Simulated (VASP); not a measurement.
# In3GaP2 (P6mm) in VASP: a series of runs

In3GaP2 is run at these levels: PBE; tasks: single point, relaxation of cell and atoms.

All numbers are computed with VASP 6.6.1; they aren't measurements. Logs are shortened: lines on timing, memory, paths and dates and some standing lists are left out, and cuts for length are marked.

### 1 The cell of the first run

It takes space group P6mm (No. 183, hexagonal). The conventional cell has a = 6.877 Å, b = 6.877 Å, c = 3.825 Å, α = 90.00°, β = 90.00°, γ = 120.00°. In (site symmetry 2mm) has 4 P at 2.76 Å and 4 In at 3.44 Å within 3.6 Å. Ga (site symmetry 6mm) has 2 Ga at 3.83 Å and 12 In at 3.93 to 3.94 Å and 6 P at 3.97 Å within 5.0 Å. P (site symmetry 3m) has 6 In at 2.76 Å within 3.6 Å.

The cell was generated, and may not be a known phase.

### 2 Single point, PBE

File INCAR:

```
SYSTEM = In3GaP2
ALGO = Normal
EDIFF = 1E-6
ENCUT = 520
GGA = PE
ISIF = 2
ISMEAR = 0
LASPH = .True.
LCHARG = .False.
LREAL = .False.
LWAVE = .False.
NBANDS = 40
NELM = 60
PREC = Accurate
SIGMA = 0.1
```

File KPOINTS:

```
k-points
0
Gamma
  6 6 10
  0 0 0
```

File POSCAR:

```
In3GaP2
1.0
    6.8774554296      0.0000000000      0.0000000000
   -3.4387277148      5.9560511154      0.0000000000
    0.0000000000      0.0000000000      3.8251444923
In Ga P
3 1 2
Direct
    0.5000000000      0.5000000000      0.4494325885
    0.5000000000      0.0000000000      0.4494325885
    0.0000000000      0.5000000000      0.4494325885
    0.0000000000      0.0000000000      0.9463396010
    0.6666666667      0.3333333333      0.9494997918
    0.3333333333      0.6666666667      0.9494997918
```

Potentials or basis: VASP PAW PBE potentials, release 64 (In_d, Ga_d, P).

Started as:

```console
$ cat potpaw_PBE.64/In_d/POTCAR potpaw_PBE.64/Ga_d/POTCAR potpaw_PBE.64/P/POTCAR > POTCAR
$ mpirun -np 1 vasp_std > vasp.out
```

OUTCAR:

```text
SYSTEM = In3GaP2
   EDIFF = 1E-6
   ENCUT = 520
   GGA = PE
   ISIF = 2
   ISMEAR = 0
   LASPH = .True.
   LREAL = .False.
   NELM = 60
   PREC = Accurate

 ion  position               nearest neighbor table
   1  0.500  0.500  0.449-   5 2.76   6 2.76   5 2.76   6 2.76   2 3.44   2 3.44   3 3.44   3 3.44

   2  0.500  0.000  0.449-   5 2.76   6 2.76   5 2.76   6 2.76   1 3.44   3 3.44   1 3.44   3 3.44

   3  0.000  0.500  0.449-   5 2.76   6 2.76   5 2.76   6 2.76   2 3.44   2 3.44   1 3.44   1 3.44

   4  0.000  0.000  0.946-
   5  0.667  0.333  0.949-   2 2.76   3 2.76   1 2.76   2 2.76   3 2.76   1 2.76
   6  0.333  0.667  0.949-   2 2.76   3 2.76   1 2.76   2 2.76   3 2.76   1 2.76

  LATTYP: Found a hexagonal cell.
 ALAT       =     6.8774554296
 C/A-ratio  =     0.5561860097

  Lattice vectors:

 A1 = (   6.8774554296,   0.0000000000,   0.0000000000)
 A2 = (  -3.4387277148,   5.9560511154,   0.0000000000)
 A3 = (   0.0000000000,   0.0000000000,   3.8251444923)

Analysis of symmetry for initial positions (statically):
=====================================================================
 Subroutine PRICEL returns:
 Original cell was already a primitive cell.

 Routine SETGRP: Setting up the symmetry group for a
 hexagonal supercell.

 Subroutine GETGRP returns: Found 12 space group operations
 (whereof 12 operations were pure point group operations)
 out of a pool of 24 trial point group operations.

The static configuration has the point symmetry C_6v.

Analysis of symmetry for dynamics (positions and initial velocities):
=====================================================================
 Subroutine PRICEL returns:
 Original cell was already a primitive cell.

 Routine SETGRP: Setting up the symmetry group for a
 hexagonal supercell.

 Subroutine GETGRP returns: Found 12 space group operations
 (whereof 12 operations were pure point group operations)
 out of a pool of 24 trial point group operations.

The dynamic configuration has the point symmetry C_6v.

 Subroutine INISYM returns: Found 12 space group operations
 (whereof 12 operations are pure point group operations),
 and found     1 'primitive' translations

----------------------------------------------------------------------------------------

                                     Primitive cell

  volume of cell :     156.6874

  direct lattice vectors                    reciprocal lattice vectors
     6.877455430  0.000000000  0.000000000     0.145402614  0.083948239  0.000000000
    -3.438727715  5.956051115  0.000000000     0.000000000  0.167896477  0.000000000
     0.000000000  0.000000000  3.825144492     0.000000000  0.000000000  0.261428033

  length of vectors
     6.877455430  6.877455430  3.825144492     0.167896477  0.167896477  0.261428033

  position of ions in fractional coordinates (direct lattice)
     0.500000000  0.500000000  0.449432589
     0.500000000  0.000000000  0.449432589
     0.000000000  0.500000000  0.449432589
     0.000000000  0.000000000  0.946339601
     0.666666667  0.333333333  0.949499792
     0.333333333  0.666666667  0.949499792

  ion indices of the primitive-cell ions
   primitive index   ion index
                 1           1
                 2           2
                 3           3
                 4           4
                 5           5
                 6           6

----------------------------------------------------------------------------------------

 KPOINTS: k-points

Automatic generation of k-mesh.
 Grid dimensions read from file:
 generate k-points for:    6    6   10

 Generating k-lattice:

  Cartesian coordinates                     Fractional coordinates (reciprocal lattice)
     0.024233769  0.013991373  0.000000000     0.166666667  0.000000000  0.000000000
     0.000000000  0.027982746  0.000000000     0.000000000  0.166666667  0.000000000
     0.000000000  0.000000000  0.026142803     0.000000000  0.000000000  0.100000000

  Length of vectors
     0.027982746  0.027982746  0.026142803

  Shift w.r.t. Gamma in fractional coordinates (k-lattice)
     0.000000000  0.000000000  0.000000000

 Subroutine IBZKPT returns following result:
 ===========================================

 Found     42 irreducible k-points:

 Following reciprocal coordinates:
            Coordinates               Weight
  0.000000  0.000000  0.000000      1.000000
  0.166667  0.000000  0.000000      6.000000
  0.333333 -0.000000  0.000000      6.000000
  0.500000 -0.000000  0.000000      3.000000
  0.166667  0.166667  0.000000      6.000000
  0.333333  0.166667  0.000000     12.000000
[... 16 lines left out ...]
  0.166667  0.000000  0.300000     12.000000
  0.333333 -0.000000  0.300000     12.000000
 [... further k-points ...]
   k-points           NKPTS =     42   k-points in BZ     NKDIM =     42   number of bands    NBANDS=     40
   number of dos      NEDOS =    301   number of ions     NIONS =      6
   total plane-waves  NPLWV =  81648
   dimension x,y,z NGX =    54 NGY =   54 NGZ =   28
   dimension x,y,z NGXF=   108 NGYF=  108 NGZF=   56
   ions per type =               3   1   2
   NGX,Y,Z   is equivalent  to a cutoff of  13.05, 13.05, 12.17 a.u.
   NGXF,Y,Z  is equivalent  to a cutoff of  26.11, 26.11, 24.34 a.u.
 SYSTEM =  In3GaP2
   PREC   = accura    normal or accurate (medium, high low for compatibility)
   ISTART =      0    job   : 0-new  1-cont  2-samecut
   ICHARG =      2    charge: 1-file 2-atom 10-const
   ISPIN  =      1    spin polarized calculation?
   LNONCOLLINEAR =      F non collinear calculations
   LSORBIT =      F    spin-orbit coupling
   LASPH  =      T    aspherical Exc in radial PAW
   ENCUT  =  520.0 eV  38.22 Ry    6.18 a.u.  12.79 12.79  7.11*2*pi/ulx,y,z
   NELM   =     60;   NELMIN=  2; NELMDL= -5     # of ELM steps
   EDIFF  = 0.1E-05   stopping-criterion for ELM
   LREAL  =      F    real-space projection
   EDIFFG = 0.1E-04   stopping-criterion for IOM
   NSW    =      0    number of steps for IOM
   IBRION =     -1    ionic relax: 0-MD 1-quasi-New 2-CG
   NFREE  =      0    steps in history (QN), initial steepest desc. (CG)
   ISIF   =      2    stress and relaxation
   ISYM   =      2    0-nonsym 1-usesym 2-fastsym
   POTIM  = 0.5000    time-step for ionic-motion
   TEBEG  =    0.0;   TEEND  =   0.0 temperature during run
   PSTRESS=    0.0 pullay stress
   NELECT =      62.0000    total number of electrons
   NUPDOWN=      -1.0000    fix difference up-down
   EMIN   =  10.00;   EMAX   =-10.00  energy-range for DOS
   EFERMI =   0.00;   METHOD = LEGACY
   ISMEAR =     0;   SIGMA  =   0.10  broadening in eV -4-tet -1-fermi 0-gaus
   EFERMI_NEDOS =   21; number of points for ismear=-14 and -15
   IALGO  =     38    algorithm
   IMIX   =      4    mixing-type and parameters
     AMIX     =   0.40;   BMIX     =  1.00
     AMIX_MAG =   1.60;   BMIX_MAG =  1.00
  volume/ion in A,a.u.               =      26.11       176.23
  Fermi-wavevector in a.u.,A,eV,Ry     =   1.201879  2.271222 19.653791  1.444513
  Thomas-Fermi vector in A             =   2.337676
   LORBIT       =      0    0 simple, 1 ext, 2 COOP (PROOUT), +10 PAW based schemes
   GGA     = PE    functional components
   LHFCALC =     F    Hartree Fock is set to
   AEXX    =    0.0000 exact exchange contribution
   IVDW    =     0    specifies the selected vdW correction
   LEPSILON=     F    determine dielectric tensor
   LRPA    =     F    only Hartree local field effects (RPA)
 non-spin polarized calculation
 Gauss-broadening in eV      SIGMA  =   0.10
  energy-cutoff  :      520.00
  volume of cell :      156.69
 maximum number of plane-waves:      4251
 NGX is ok and might be reduce to    54

 number of electron      61.9999987 magnetization

 Free energy of the ion-electron system (eV)
  ---------------------------------------------------
  ext. energy  EPLUGINS =         0.00000000
  ---------------------------------------------------
  free energy    TOTEN  =       -19.76909199 eV

  energy without entropy =      -19.75791656  energy(sigma->0) =      -19.76350428

 E-fermi :   5.6732     XC(G=0):  -9.5049

 val. band max:        5.6489724248   @ k =   0.3333   0.1667   0.1000
 cond. band min:       5.6741338629   @ k =   0.5000  -0.0000   0.5000
 fundamental gap:      0.0251614381
 Fermi energy:         5.6732325553

 k-point     1 :       0.0000    0.0000    0.0000
  band No.  band energies     occupation
      1      -9.7343      2.00000
      2      -9.7343      2.00000
      3      -9.7016      2.00000
      4      -9.6963      2.00000
      5      -9.6963      2.00000
      6      -9.3819      2.00000
[... 32 lines left out ...]
     39      10.1227      0.00000
     40      10.5489      0.00000

 k-point     2 :       0.1667    0.0000    0.0000
  band No.  band energies     occupation
      1      -9.7342      2.00000
      2      -9.7341      2.00000
      3      -9.7014      2.00000
      4      -9.6962      2.00000
      5      -9.6961      2.00000
      6      -9.3623      2.00000
[... 32 lines left out ...]
     39       9.7381      0.00000
     40       9.9352      0.00000

 k-point     3 :       0.3333   -0.0000    0.0000
  band No.  band energies     occupation
      1      -9.7340      2.00000
      2      -9.7338      2.00000
      3      -9.7012      2.00000
      4      -9.6961      2.00000
      5      -9.6958      2.00000
      6      -9.3138      2.00000
[... 32 lines left out ...]
     39       9.5969      0.00000
     40      10.3884      0.00000

 k-point     4 :       0.5000   -0.0000    0.0000
  band No.  band energies     occupation
      1      -9.7339      2.00000
      2      -9.7336      2.00000
      3      -9.7011      2.00000
      4      -9.6960      2.00000
      5      -9.6956      2.00000
      6      -9.2782      2.00000
[... 32 lines left out ...]
     39       9.5919      0.00000
     40      10.3278      0.00000
[... 772 lines left out ...]
     39      11.2234      0.00000
     40      11.2239      0.00000

 k-point    23 :       0.1667    0.0000    0.3000
  band No.  band energies     occupation
      1      -9.7332      2.00000
      2      -9.7332      2.00000
      3      -9.7021      2.00000
      4      -9.7020      2.00000
      5      -9.6842      2.00000
      6      -9.3776      2.00000
[... 32 lines left out ...]
     39      10.4247      0.00000
     40      10.9545      0.00000

 k-point    24 :       0.3333   -0.0000    0.3000
  band No.  band energies     occupation
      1      -9.7334      2.00000
      2      -9.7333      2.00000
      3      -9.7025      2.00000
      4      -9.7021      2.00000
      5      -9.6842      2.00000
      6      -9.3361      2.00000
[... 32 lines left out ...]
     39       9.8902      0.00000
     40      10.6274      0.00000

 [... further k-points ...]

------------------------ aborting loop because EDIFF is reached ----------------------------------------

  FORCE on cell =-STRESS in cart. coord.  units (eV):
  Direction    XX          YY          ZZ          XY          YZ          ZX
  --------------------------------------------------------------------------------------
  -------------------------------------------------------------------------------------
  Total       -0.0210193     -0.0210193     -0.0477385      0.0000000     -0.0000000      0.0000000
  in kB       -0.2149288     -0.2149288     -0.4881412      0.0000000     -0.0000000      0.0000000
  external PRESSURE =      -0.3059996 kB  Pullay stress =       0.0000000 kB

 VOLUME and BASIS-vectors are now :
 -----------------------------------------------------------------------------
  energy-cutoff  :      520.00
  volume of cell :      156.69
      direct lattice vectors                 reciprocal lattice vectors
     6.877455430  0.000000000  0.000000000     0.145402614  0.083948239  0.000000000
    -3.438727715  5.956051115  0.000000000     0.000000000  0.167896477  0.000000000
     0.000000000  0.000000000  3.825144492     0.000000000  0.000000000  0.261428033

 POSITION                                       TOTAL-FORCE (eV/Angst)
 -----------------------------------------------------------------------------------
      1.71936      2.97803      1.71914         0.000000     -0.000000     -0.000034
      3.43873      0.00000      1.71914         0.000000      0.000000     -0.000034
     -1.71936      2.97803      1.71914        -0.000000     -0.000000     -0.000034
      0.00000      0.00000      3.61989        -0.000000      0.000000      0.000633
      3.43873      1.98535      3.63197        -0.000000      0.000000     -0.000265
     -0.00000      3.97070      3.63197         0.000000      0.000000     -0.000265
 -----------------------------------------------------------------------------------
    total drift:                               -0.000000     -0.000001      0.001041

  FREE ENERGIE OF THE ION-ELECTRON SYSTEM (eV)
  ---------------------------------------------------
  free  energy   TOTEN  =       -19.7690919926 eV

  energy  without entropy=      -19.7579165577  energy(sigma->0) =      -19.76350428
```

It took 2.4 min on 1 thread of Intel Xeon 6975P-C (Granite Rapids), shared host; peak memory 0.4 GiB.

What came out:

* Free energy: -19.7691 eV
* Pressure: 0.0 GPa
* Band gap on the k mesh: zero (bands 31 and 32 overlap by 2.15 eV)

Caveat: spin-orbit coupling is left out, which moves the levels of the heavy elements.

(Part 1 of 2 ends here.)

The gap in the log of VASP goes by the Fermi energy; the results here count the filled bands.